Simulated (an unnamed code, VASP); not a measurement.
K2S in VASP and in the unnamed code

POSCAR

```
K2S
1.0
   -0.0370275685      3.7027568457      3.7027568457
    3.7027568457     -0.0370275685      3.7027568457
    3.6657292772      3.6657292772      0.0000000000
S K
1 2
Direct
    0.0000000000      0.0000000000      0.0000000000
    0.2518297169      0.2518297169      0.2481702831
    0.7481702831      0.7481702831      0.7518297169
```

The input INCAR.step1:

```
SYSTEM = K2S
PREC     = Accurate       ! precision mode
ENCUT    = 400            ! plane-wave cutoff, eV
EDIFF    = 1E-5           ! SCF threshold, eV
ISMEAR   = 0              ! smearing method
SIGMA    = 0.01           ! smearing width, eV
LREAL    = .False.        ! projectors in reciprocal space
LASPH    = .True.         ! aspherical terms in the spheres
NELM     = 120            ! most SCF steps
ALGO     = Normal         ! electronic algorithm
ISIF     = 2              ! what is computed and relaxed
LWAVE    = .True.         ! write WAVECAR
NBANDS   = 19             ! bands
GGA      = PE             ! functional
GGA_COMPAT= .False.
```

File INCAR.step2:

```
SYSTEM = K2S
PREC     = Accurate       ! precision mode
ENCUT    = 400            ! plane-wave cutoff, eV
EDIFF    = 1E-6           ! SCF threshold, eV
ISMEAR   = 0              ! smearing method
SIGMA    = 0.01           ! smearing width, eV
LREAL    = .False.        ! projectors in reciprocal space
LASPH    = .True.         ! aspherical terms in the spheres
NELM     = 120            ! most SCF steps
ALGO     = Normal         ! electronic algorithm
ISIF     = 2              ! what is computed and relaxed
LWAVE    = .False.        ! write WAVECAR
LCHARG   = .True.         ! write CHGCAR
GGA      = PE             ! functional
LHFCALC  = .True.         ! exact exchange
HFSCREEN = 0.2079         ! screening, 1/A
PRECFOCK = Normal       
LELF     = .True.         ! ELF
LVHAR    = .True.       
NBANDS   = 19             ! bands
ISTART   = 1            
GGA_COMPAT= .False.
```

File KPOINTS:

```
Automatic mesh
0
Gamma
  4 4 4
  0 0 0
```

Input for the unnamed code:

```yaml
crystal:
  lattice:
    - [-0.0370275685, 3.7027568457, 3.7027568457]
    - [3.7027568457, -0.0370275685, 3.7027568457]
    - [3.6657292772, 3.6657292772, 0.0]
  atoms:
    - { symbol: S, position: [0.0, 0.0, 0.0] }
    - { symbol: K, position: [0.2518297169, 0.2518297169, 0.2481702831] }
    - { symbol: K, position: [0.7481702831, 0.7481702831, 0.7518297169] }
kpoints:
  mp_grid: { grid: [4, 4, 4] }
  band_path:
    path:
      - [0.0, 0.0, 0.0]
      - [0.5, 0.0, 0.5]
      - [0.625, 0.25, 0.625]
      - [0.375, 0.375, 0.75]
      - [0.5, 0.5, 0.5]
      - [0.5, 0.25, 0.75]
      - [0.5, 0.5, 0.0]
    npoints: 1
hamiltonian:
  xc: hse06
scf:
  occupations: { method: fixed }
  n_extra_bands: 4
output:
  forces: true
  stress: true
  eigenvalues: true
```

Change from the starting cell: shear_xy strain -2.0%.

Alike in both runs: task single point; functional HSE06; k mesh 4 × 4 × 4; no spin polarisation.

|  | VASP | unnamed code |
| --- | --- | --- |
| version | VASP 6.6.1 | unnamed code |
| potentials or method | VASP PAW PBE potentials, release 64 (S, K_sv) | plane waves, PAW |
| plane-wave cutoff (eV) | 400 | 420 |
| occupations | gaussian, width 0.01 eV | fixed |
| valence electrons in the cell | 24 | 24 |

The unnamed code gave:

- gap on the k mesh at the Fermi level (eV): 3.29
- pressure (GPa): 0.1
- traceless stress, the component that is largest in VASP (GPa): 0.18

Task: Which values does VASP return?

Result: gap on the k mesh at the Fermi level (eV): 3.29; pressure (GPa): 0.2; traceless stress, the component that is largest in VASP (GPa): 0.18.

The unnamed code's warnings: stress exchange threshold loose, stress scf threshold loose.

Cost of the runs:

|  | VASP | unnamed code |
| --- | --- | --- |
| wall time | not given | 55 s |
| run on | 1 core | 2 threads |
| processor | Intel Xeon Platinum 8259CL (Skylake/Cascade Lake) | not recorded |
| launch command | `mpirun -np 1 vasp_std > vasp.out` | `dft run input.yaml --threads 2 --pin off --max-ram 2211MiB --backend cpu --events-out ev --progress --plain --runs-dir out` |

Each time is that of a single run on a host shared with other jobs, which can slow it. A run may also have computed things that aren't shown. The unnamed code was a development build. These times show the scale of the cost.
